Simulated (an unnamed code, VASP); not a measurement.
B3P: VASP beside the unnamed code

```
B P
1.0
     3.45570    0.00000    0.00000
     0.00000    3.45570    0.00000
     0.00000    0.00000    3.45570
B P
3 1
Cartesian
  0.0000 1.7278 1.7278
  1.7278 0.0000 1.7278
  1.7278 1.7278 0.0000
  0.0000 0.0000 0.0000
```

Change from the starting cell: species swapped into the AlNi3 type (Pm-3m, No. 221).

Alike in both runs: task relaxation of cell and atoms; functional PBE; k mesh 6 × 6 × 6; occupations gaussian, width 0.1 eV; no spin polarisation.

```csv
,VASP,unnamed code
version,VASP 6.6.1,unnamed code
potentials or method,"VASP PAW PBE potentials, release 64 (B, P), cutoff 500 eV","scalar-relativistic, plane waves, PAW"
valence electrons in the cell,14,14
```

The unnamed code gave:

```
gap on the k mesh at the Fermi level, each at its own relaxed structure (eV) : none
relaxed volume (Å³/atom)                                                     : 7.69
relaxed cell length with the largest relative difference (Å)                 : 3.134
```

**Question.** Which values does VASP return?

**Answer.** gap on the k mesh at the Fermi level, each at its own relaxed structure (eV): none; relaxed volume (Å³/atom): 7.66; relaxed cell length with the largest relative difference (Å): 3.130.

A gap of «none» marks a metal or a gap that the smearing closes.

Noted on VASP's run: the volume moved by over 15 %.

Cost of the runs:

|  | VASP | unnamed code |
| --- | --- | --- |
| wall time | not given | 3.9 s |
| run on | 1 core | 1 thread |
| processor | Intel Xeon Platinum 8559C (Emerald Rapids) | Arm Neoverse V2 |
| launch command | `mpirun -np 1 vasp_std > vasp.out` | `dft run input.yaml --threads 1 --pin off --max-ram 2560MiB --backend cpu --events-out ev --progress --plain --runs-dir out` |

Each run was timed once on a host shared with other jobs, which can slow it. The unnamed code's time covers its whole relaxation, of 5 steps. The unnamed code was a development build. These times show the scale of the cost.
